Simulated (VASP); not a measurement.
# SiP in VASP: further runs, part 2 of 2

VASP 6.6.1.

## (4) Single point, PBE

File INCAR:

```
ALGO = Normal
EDIFF = 1E-6
ENCUT = 520
GGA = PE
ISIF = 2
ISMEAR = -1
LASPH = T
LCHARG = F
LREAL = Auto
LWAVE = F
NBANDS = 50
NELM = 60
PREC = Accurate
SIGMA = 0.1594
```

File KPOINTS:

```
k-points
0
Gamma
  4 4 4
```

File POSCAR:

```
SiP
1.0
    6.2232790000     -0.0106730000     -0.0715470000
   -0.0106730000      5.9163510000     -0.1152730000
   -0.0715470000     -0.1152730000      5.8539670000
Si P
8 8
Direct
    0.7349405559      0.2097486794      0.4098640753
    0.1217760911      0.4392761339      0.4497625928
    0.3569836443      0.9674326934      0.0358925669
    0.3645677575      0.7762299826      0.4058843903
    0.9180455657      0.2169580972      0.9514357476
    0.0959995073      0.5504699261      0.9210937815
    0.9636071218      0.7497835754      0.3324988253
    0.2144816919      0.0725781236      0.6687344230
    0.8495975385      0.7743720029      0.7139788350
    0.6484506665      0.4741226552      0.8313090988
    0.0963531214      0.0845477442      0.2547373691
    0.6948323004      0.9755130528      0.1268194197
    0.3841988416      0.7043301178      0.7833046935
    0.5601866294      0.1497013537      0.7130694258
    0.3681572003      0.3712938479      0.1633032099
    0.6483483514      0.5481514733      0.2480460789
```

Potentials or basis: VASP PAW PBE potentials, release 64 (Si, P).

Run with:

```bash
$ cat potpaw_PBE.64/Si/POTCAR potpaw_PBE.64/P/POTCAR > POTCAR
$ mpirun -np 1 vasp_std > vasp.out
```

OUTCAR:

```text
EDIFF = 1E-6
   ENCUT = 520
   GGA = PE
   ISIF = 2
   ISMEAR = -1
   LASPH = T
   LREAL = Auto
   NELM = 60
   PREC = Accurate

 ion  position               nearest neighbor table
   1  0.735  0.210  0.410-  12 2.13  14 2.14  16 2.31  11 2.55   2 2.76  15 2.86  10 2.93   5 2.94
                             7 3.10
   2  0.122  0.439  0.450-   7 2.21  15 2.32  11 2.35   4 2.52   8 2.62   1 2.76   6 2.82  13 2.92
                             9 3.02
   3  0.357  0.967  0.036-  13 2.12  12 2.16  11 2.19   8 2.41  15 2.48   4 2.48  14 2.57   6 3.00
                             5 3.15
   4  0.365  0.776  0.406-  13 2.27  16 2.41   3 2.48   8 2.49   2 2.52   7 2.53  11 2.64  15 2.74
                            12 2.93  14 3.03
   5  0.918  0.217  0.951-  11 2.24   6 2.27  12 2.28  10 2.38  14 2.62   8 2.63   9 2.94   1 2.94
                             3 3.15
   6  0.096  0.550  0.921-  13 2.19   5 2.27   9 2.37  15 2.45   7 2.78   2 2.82  10 2.85   3 3.00
[... 9 lines left out ...]
  11  0.096  0.085  0.255-   3 2.19   7 2.21   5 2.24   2 2.35  15 2.47   8 2.52   1 2.55   4 2.64
                            12 2.66
  12  0.695  0.976  0.127-   1 2.13   3 2.16   5 2.28   7 2.47  11 2.66  16 2.67  14 2.78   9 2.84
                             4 2.93
  13  0.384  0.704  0.783-   3 2.12  10 2.16   6 2.19   4 2.27   8 2.53  14 2.90   2 2.92
  14  0.560  0.150  0.713-  10 2.08   1 2.14   8 2.21   3 2.57   5 2.62  12 2.78   9 2.86  13 2.90
                             4 3.03
  15  0.368  0.371  0.163-  16 2.07   2 2.32   6 2.45  11 2.47   3 2.48  10 2.73   4 2.74   1 2.86

  16  0.648  0.548  0.248-  15 2.07   1 2.31   7 2.33   4 2.41  10 2.46  12 2.67

  LATTYP: Found a triclinic cell.
 ALAT       =     5.8555389568
 B/A-ratio  =     1.4492645965
 C/A-ratio  =     1.7689770356
 COS(alpha) =     0.0001395529
 COS(beta)  =     0.5571674281
 COS(gamma) =     0.7172942667

  Lattice vectors:

 A1 = (   0.0715470000,   0.1152730000,  -5.8539670000)
 A2 = (   0.0608740000,   6.0316240000,  -5.9692400000)
 A3 = (   6.3054990000,  -5.8117510000,  -5.8102410000)

Analysis of symmetry for initial positions (statically):
=====================================================================
 Subroutine PRICEL returns:
 Original cell was already a primitive cell.

 Routine SETGRP: Setting up the symmetry group for a
 triclinic supercell.

 Subroutine GETGRP returns: Found  1 space group operations
 (whereof  1 operations were pure point group operations)
 out of a pool of  2 trial point group operations.

The static configuration has the point symmetry C_1 .

Analysis of symmetry for dynamics (positions and initial velocities):
=====================================================================
 Subroutine PRICEL returns:
 Original cell was already a primitive cell.

 Routine SETGRP: Setting up the symmetry group for a
 triclinic supercell.

 Subroutine GETGRP returns: Found  1 space group operations
 (whereof  1 operations were pure point group operations)
 out of a pool of  2 trial point group operations.

The dynamic configuration has the point symmetry C_1 .

 Subroutine INISYM returns: Found  1 space group operations
 (whereof  1 operations are pure point group operations),
 and found     1 'primitive' translations

----------------------------------------------------------------------------------------

                                     Primitive cell
[... 99 lines left out ...]
  0.250000 -0.250000  0.250000      2.000000
 [... further k-points ...]
   k-points           NKPTS =     36   k-points in BZ     NKDIM =     36   number of bands    NBANDS=     50
   number of dos      NEDOS =    301   number of ions     NIONS =     16
   total plane-waves  NPLWV = 110592
   dimension x,y,z NGX =    48 NGY =   48 NGZ =   48
   dimension x,y,z NGXF=    96 NGYF=   96 NGZF=   96
   ions per type =               8   8
   NGX,Y,Z   is equivalent  to a cutoff of  12.82, 13.49, 13.63 a.u.
   NGXF,Y,Z  is equivalent  to a cutoff of  25.64, 26.97, 27.26 a.u.
 SYSTEM =  unknown system
   PREC   = accura    normal or accurate (medium, high low for compatibility)
   ISTART =      0    job   : 0-new  1-cont  2-samecut
   ICHARG =      2    charge: 1-file 2-atom 10-const
   ISPIN  =      1    spin polarized calculation?
   LNONCOLLINEAR =      F non collinear calculations
   LSORBIT =      F    spin-orbit coupling
   LASPH  =      T    aspherical Exc in radial PAW
   ENCUT  =  520.0 eV  38.22 Ry    6.18 a.u.  11.57 11.00 10.89*2*pi/ulx,y,z
   NELM   =     60;   NELMIN=  2; NELMDL= -5     # of ELM steps
   EDIFF  = 0.1E-05   stopping-criterion for ELM
   LREAL  =      T    real-space projection
   EDIFFG = 0.1E-04   stopping-criterion for IOM
   NSW    =      0    number of steps for IOM
   IBRION =     -1    ionic relax: 0-MD 1-quasi-New 2-CG
   NFREE  =      0    steps in history (QN), initial steepest desc. (CG)
   ISIF   =      2    stress and relaxation
   ISYM   =      2    0-nonsym 1-usesym 2-fastsym
   POTIM  = 0.5000    time-step for ionic-motion
   TEBEG  =    0.0;   TEEND  =   0.0 temperature during run
   PSTRESS=    0.0 pullay stress
   NELECT =      72.0000    total number of electrons
   NUPDOWN=      -1.0000    fix difference up-down
   EMIN   =  10.00;   EMAX   =-10.00  energy-range for DOS
   EFERMI =   0.00;   METHOD = LEGACY
   ISMEAR =    -1;   SIGMA  =   0.16  broadening in eV -4-tet -1-fermi 0-gaus
   EFERMI_NEDOS =   21; number of points for ismear=-14 and -15
   IALGO  =     38    algorithm
   IMIX   =      4    mixing-type and parameters
     AMIX     =   0.40;   BMIX     =  1.00
     AMIX_MAG =   1.60;   BMIX_MAG =  1.00
  volume/ion in A,a.u.               =      13.46        90.86
  Fermi-wavevector in a.u.,A,eV,Ry     =   1.136112  2.146940 17.561712  1.290749
  Thomas-Fermi vector in A             =   2.272817
   LORBIT       =      0    0 simple, 1 ext, 2 COOP (PROOUT), +10 PAW based schemes
   GGA     = PE    functional components
   LHFCALC =     F    Hartree Fock is set to
   AEXX    =    0.0000 exact exchange contribution
   IVDW    =     0    specifies the selected vdW correction
   LEPSILON=     F    determine dielectric tensor
   LRPA    =     F    only Hartree local field effects (RPA)
 non-spin polarized calculation
  energy-cutoff  :      520.00
  volume of cell :      215.42
 maximum number of plane-waves:      5824
 NGX is ok and might be reduce to    48
   NGX = 23   NGY = 21   NGZ = 21

 number of electron      71.9999999 magnetization

 Free energy of the ion-electron system (eV)
  ---------------------------------------------------
  ext. energy  EPLUGINS =         0.00000000
  ---------------------------------------------------
  free energy    TOTEN  =       -76.03748442 eV

  energy without entropy =      -75.54179175  energy(sigma->0) =      -75.78963808

 E-fermi :  10.8648     XC(G=0): -11.4635

 val. band max:       10.8648354396   @ k =  -0.0000   0.2500   0.0000
 cond. band min:      10.8654883731   @ k =   0.2500  -0.0000   0.0000
 fundamental gap:      0.0006529335
 Fermi energy:        10.8648475327

 k-point     1 :       0.0000    0.0000    0.0000
  band No.  band energies     occupation
      1      -6.0741      2.00000
      2      -3.6552      2.00000
      3      -2.8615      2.00000
      4      -2.7001      2.00000
      5      -2.0025      2.00000
      6      -1.7511      2.00000
[... 1213 lines left out ...]
     47      13.9843      0.00000
     48      14.2683      0.00000

 [... further k-points ...]

 [bands above 48 left out]

------------------------ aborting loop because EDIFF is reached ----------------------------------------

  FORCE on cell =-STRESS in cart. coord.  units (eV):
  Direction    XX          YY          ZZ          XY          YZ          ZX
  --------------------------------------------------------------------------------------
  -------------------------------------------------------------------------------------
  Total       41.2145626     37.2381879     27.1295628      3.9743507      1.3205541      3.1089312
  in kB      306.5259243    276.9523500    201.7712619     29.5585209      9.8213848     23.1221187
  external PRESSURE =     261.7498454 kB  Pullay stress =       0.0000000 kB

 VOLUME and BASIS-vectors are now :
 -----------------------------------------------------------------------------
  energy-cutoff  :      520.00
  volume of cell :      215.42
      direct lattice vectors                 reciprocal lattice vectors
     6.223279000 -0.010673000 -0.071547000     0.160710214  0.000328315  0.001970660
    -0.010673000  5.916351000 -0.115273000     0.000328315  0.169088646  0.003333610
    -0.071547000 -0.115273000  5.853967000     0.001970660  0.003333610  0.170914061

 POSITION                                       TOTAL-FORCE (eV/Angst)
 -----------------------------------------------------------------------------------
      4.54218      1.18586      2.32257         0.890065      1.577018      0.289800
      0.72098      2.54577      2.57355         0.707908     -1.613375      1.407217
      2.20872      5.71572      0.07305        -0.212239      1.143719      0.659236
      2.23148      4.54177      2.26047         0.584385     -0.140704      0.296384
      5.64287      1.16413      5.47898         0.184978     -0.850108     -1.343468
      0.52566      3.14957      5.32173         0.012935      0.831741      0.403548
[... 8 lines left out ...]
      2.27550      2.17395      0.88683        -1.843845     -0.811279     -0.343441
      4.01126      3.20754      1.34248         1.004559      0.448295      0.647923
 -----------------------------------------------------------------------------------
    total drift:                                0.001896     -0.005590     -0.000139

  FREE ENERGIE OF THE ION-ELECTRON SYSTEM (eV)
  ---------------------------------------------------
  free  energy   TOTEN  =       -76.0374844218 eV

  energy  without entropy=      -75.5417917463  energy(sigma->0) =      -75.78963808
```

Run time: 11 min. Hardware: 1 thread of Oxide Virtual Turin-like, shared host; peak memory 0.4 GiB.

What came out:

- Free energy: -76.0375 eV
- Pressure: 26.2 GPa
- Largest force: 2.255 eV/Å
- Band gap on the k mesh: zero (band 36 reaches 11.71 eV, above the bottom of band 37 at 10.44 eV)

Forces in eV/Å, atoms in the order of the input:
```
Si   0.890  1.577  0.290
Si   0.708 -1.613  1.407
Si  -0.212  1.144  0.659
Si   0.584 -0.141  0.296
Si   0.185 -0.850 -1.343
Si   0.013  0.832  0.404
Si  -0.818  0.098 -0.542
Si  -1.871  0.899 -0.395
P    0.478 -0.057  0.007
P    0.686  1.315  0.220
P   -0.200  0.413  1.059
P    0.497 -0.906 -0.491
P   -0.028 -1.381 -1.405
P   -0.072 -0.967 -0.470
P   -1.844 -0.811 -0.343
P    1.005  0.448  0.648
```

Levels at points of the mesh, in eV from the Fermi level:
```
           k point  band 33  band 34  band 35  band 36  band 37  band 38  band 39  band 40
(0.00, 0.00, 0.00)    -0.42     0.06     0.21     0.84     0.97     1.20     1.55     1.95
(0.50, 0.00, 0.00)    -1.11    -0.62    -0.04     0.00     0.29     0.79     0.99     1.48
(0.00, 0.50, 0.00)    -0.96    -0.79    -0.48     0.28     0.46     0.79     0.97     1.29
(0.50, 0.50, 0.00)    -1.62    -1.48    -0.82    -0.63     0.57     0.82     0.97     1.08
(0.00, 0.00, 0.50)    -0.88    -0.62    -0.16    -0.02     0.26     0.53     0.73     0.93
(0.50, 0.00, 0.50)    -1.47    -1.28    -0.91    -0.52    -0.03     0.50     0.59     1.06
(0.00, 0.50, 0.50)    -1.62    -1.53    -1.40    -1.05    -0.43    -0.35     0.10     0.54
(0.50, 0.50, 0.50)    -1.02    -0.23     0.00     0.31     0.59     1.02     1.16     1.40
```

## (5) Single point, PBE

File INCAR:

```
SYSTEM = SiP
PREC     = Accurate       ! precision mode
ENCUT    = 520            ! plane-wave cutoff, eV
EDIFF    = 1E-7           ! SCF threshold, eV
ISMEAR   = -1             ! smearing method
SIGMA    = 0.1146         ! smearing width, eV
LREAL    = Auto         
LASPH    = .TRUE.         ! aspherical terms in the spheres
NELM     = 80             ! most SCF steps
ALGO     = Normal         ! electronic algorithm
ISIF     = 2              ! what is computed and relaxed
LWAVE    = .FALSE.        ! write WAVECAR
LCHARG   = .TRUE.         ! write CHGCAR
GGA      = PE             ! functional
LELF     = .TRUE.         ! ELF
LVHAR    = .TRUE.       
NBANDS   = 50             ! bands
```

File KPOINTS:

```
Automatic mesh
0
G
  4 4 4
  0 0 0
```

File POSCAR:

```
SiP
1.0
    6.2232790000     -0.0106730000     -0.0715470000
   -0.0106730000      5.9163510000     -0.1152730000
   -0.0715470000     -0.1152730000      5.8539670000
Si P
8 8
Direct
    0.8062862452      0.2180141222      0.5225428438
    0.1425617555      0.4092504549      0.6172345345
    0.2002417987      0.8361898118      0.9657411463
    0.3751419932      0.7992061075      0.3267799800
    0.6225252633      0.9159770042      0.7455066382
    0.0405733448      0.5230607234      0.1163263868
    0.8361755126      0.7292031931      0.3706211048
    0.1214417633      0.0097198134      0.5939426345
    0.9267689290      0.6909257641      0.7549771914
    0.6706020535      0.3542493842      0.8559095385
    0.9699873334      0.1625509558      0.1582145662
    0.6451437602      0.9805294406      0.1387989561
    0.4213510912      0.6151491909      0.7440178832
    0.3655139732      0.1644588796      0.8533742771
    0.3064241407      0.3187725122      0.2754896913
    0.5748989174      0.5024307287      0.2014190153
```

Run with:

```bash
$ cat potpaw_PBE.64/Si/POTCAR potpaw_PBE.64/P/POTCAR > POTCAR
$ mpirun -np 1 vasp_std > vasp.out
```

Wall time 13 min (1 thread of Oxide Virtual Turin-like, shared host); peak memory 0.4 GiB.

Results (log left out):

```
Free energy            : -76.3737 eV
Pressure               : 24.3 GPa
Largest force          : 2.183 eV/Å
Band gap on the k mesh : zero (band 36 reaches 11.50 eV, above the bottom of band 37 at 10.19 eV)
```

Forces in eV/Å, atoms in the order of the input:
```
Si  -0.312 -0.302 -0.897
Si   0.119  0.085 -0.180
Si   0.544  1.394  0.862
Si  -0.746  0.939  0.980
Si   1.103  0.462 -0.712
Si  -0.218  0.027  0.075
Si   0.060  0.507 -0.098
Si   0.041 -1.586 -1.500
P   -1.182 -0.398 -0.108
P    0.360  1.681  0.060
P   -0.412 -1.630 -0.378
P    0.679  0.100  0.382
P    0.417 -0.034  0.002
P   -0.917 -0.149  0.191
P   -0.867 -1.574  0.806
P    1.331  0.476  0.515
```

Stress tensor (GPa, compression positive):
```
26.80  5.38  1.56
 5.38 27.10  0.88
 1.56  0.88 19.01
```

Levels at points of the mesh, in eV from the Fermi level:
| k point | band 32 | band 33 | band 34 | band 35 | band 36 | band 37 | band 38 | band 39 | band 40 | band 41 |
| --- | --- | --- | --- | --- | --- | --- | --- | --- | --- | --- |
| (0.00, 0.00, 0.00) | -0.55 | -0.01 | 0.13 | 0.24 | 0.61 | 1.23 | 1.37 | 1.66 | 1.73 | 2.09 |
| (0.50, 0.00, 0.00) | -1.33 | -1.22 | -0.48 | -0.25 | -0.12 | 0.35 | 0.54 | 1.14 | 1.48 | 1.78 |
| (0.00, 0.50, 0.00) | -1.10 | -0.87 | -0.81 | -0.40 | -0.34 | 0.39 | 0.48 | 1.02 | 1.32 | 1.58 |
| (0.50, 0.50, 0.00) | -1.77 | -1.39 | -1.16 | -0.56 | -0.44 | 0.15 | 0.36 | 0.48 | 0.87 | 1.28 |
| (0.00, 0.00, 0.50) | -1.34 | -1.09 | -0.57 | -0.30 | 0.06 | 0.35 | 0.38 | 0.55 | 0.87 | 1.39 |
| (0.50, 0.00, 0.50) | -2.23 | -1.63 | -1.12 | -1.09 | -0.73 | 0.17 | 0.34 | 0.55 | 1.09 | 1.48 |
| (0.00, 0.50, 0.50) | -2.18 | -1.91 | -1.72 | -1.44 | -1.03 | -0.70 | -0.26 | 0.07 | 0.50 | 1.03 |
| (0.50, 0.50, 0.50) | -2.34 | -0.34 | 0.01 | 0.23 | 0.45 | 0.67 | 0.86 | 0.97 | 1.24 | 1.53 |

## (6) Single point, PBE+D3(BJ)

File INCAR:

```
PREC     = Accurate       # precision mode
ENCUT    = 520            # plane-wave cutoff, eV
EDIFF    = 1E-7           # SCF threshold, eV
ISMEAR   = -1             # smearing method
SIGMA    = 0.1146         # smearing width, eV
LREAL    = Auto         
LASPH    = True           # aspherical terms in the spheres
NELM     = 60             # most SCF steps
ALGO     = Normal         # electronic algorithm
ISIF     = 2              # what is computed and relaxed
LWAVE    = False          # write WAVECAR
LCHARG   = False          # write CHGCAR
GGA      = PE             # functional
IVDW     = 12             # dispersion correction
NBANDS   = 50             # bands
```

File KPOINTS:

```
Automatic mesh
0
Gamma
  4 4 4
```

POSCAR is that of step 5.

Potentials or basis: VASP PAW PBE potentials, release 64 (Si, P).

Run with:

```bash
$ cat potpaw_PBE.64/Si/POTCAR potpaw_PBE.64/P/POTCAR > POTCAR
$ mpirun -np 1 vasp_std > vasp.out
```

Run time: 11 min. Hardware: 1 thread of Oxide Virtual Turin-like, shared host; peak memory 0.4 GiB.

Results (log left out):

| Property | Result |
| --- | --- |
| Free energy | -84.2628 eV |
| Pressure | 18.3 GPa |
| Largest force | 2.173 eV/Å |
| Band gap on the k mesh | zero (band 36 reaches 11.50 eV, above the bottom of band 37 at 10.19 eV) |
| Dispersion energy per atom | -0.493 eV |

Forces on the atoms (eV/Å):
```
Si  -0.321 -0.301 -0.884
Si   0.127  0.074 -0.170
Si   0.535  1.393  0.868
Si  -0.745  0.946  0.975
Si   1.103  0.462 -0.710
Si  -0.222  0.031  0.072
Si   0.058  0.500 -0.105
Si   0.047 -1.575 -1.496
P   -1.182 -0.398 -0.105
P    0.356  1.684  0.049
P   -0.413 -1.627 -0.395
P    0.684  0.098  0.386
P    0.423 -0.041  0.000
P   -0.924 -0.148  0.183
P   -0.857 -1.569  0.805
P    1.330  0.471  0.526
```

Stress tensor (GPa, compression positive):
```
20.77  5.38  1.55
 5.38 21.09  0.86
 1.55  0.86 13.00
```

Levels at points of the mesh, in eV from the Fermi level:
```tsv
k point	band 34	band 35	band 36	band 37	band 38	band 39
(0.00, 0.00, 0.00)	0.13	0.24	0.61	1.23	1.37	1.66
(0.50, 0.00, 0.00)	-0.48	-0.25	-0.12	0.35	0.54	1.14
(0.00, 0.50, 0.00)	-0.81	-0.40	-0.34	0.39	0.48	1.02
(0.50, 0.50, 0.00)	-1.16	-0.56	-0.44	0.15	0.36	0.48
(0.00, 0.00, 0.50)	-0.57	-0.30	0.06	0.35	0.38	0.55
(0.50, 0.00, 0.50)	-1.12	-1.09	-0.73	0.17	0.34	0.55
(0.00, 0.50, 0.50)	-1.72	-1.44	-1.03	-0.70	-0.26	0.07
(0.50, 0.50, 0.50)	0.01	0.23	0.45	0.67	0.86	0.97
```

## (7) The runs side by side

```csv
task,level,k mesh,smearing,gap on the mesh (eV),pressure (GPa),largest force (eV/Å)
single point,PBE,"1 × 1 × 1, shifted",fermi-dirac 0.05 eV,1.15,18.6,1.70
molecular dynamics,PBE,"1 × 1 × 1, shifted",fermi-dirac 0.05 eV,-,-,-
single point,PBE,4 × 4 × 4,fermi-dirac 0.1594 eV,none,26.2,2.25
single point,PBE,4 × 4 × 4,fermi-dirac 0.1146 eV,none,24.3,2.18
single point,PBE+D3(BJ),4 × 4 × 4,fermi-dirac 0.1146 eV,none,18.3,2.17
```

Alike in all rows: potentials or basis VASP PAW PBE potentials, release 64 (Si, P); no spin polarisation; cell as given; cutoff (eV) 520.

Caveats: some runs use coarse meshes.

Total energies depend on the potentials used, so only differences within one code and one set of settings carry meaning.
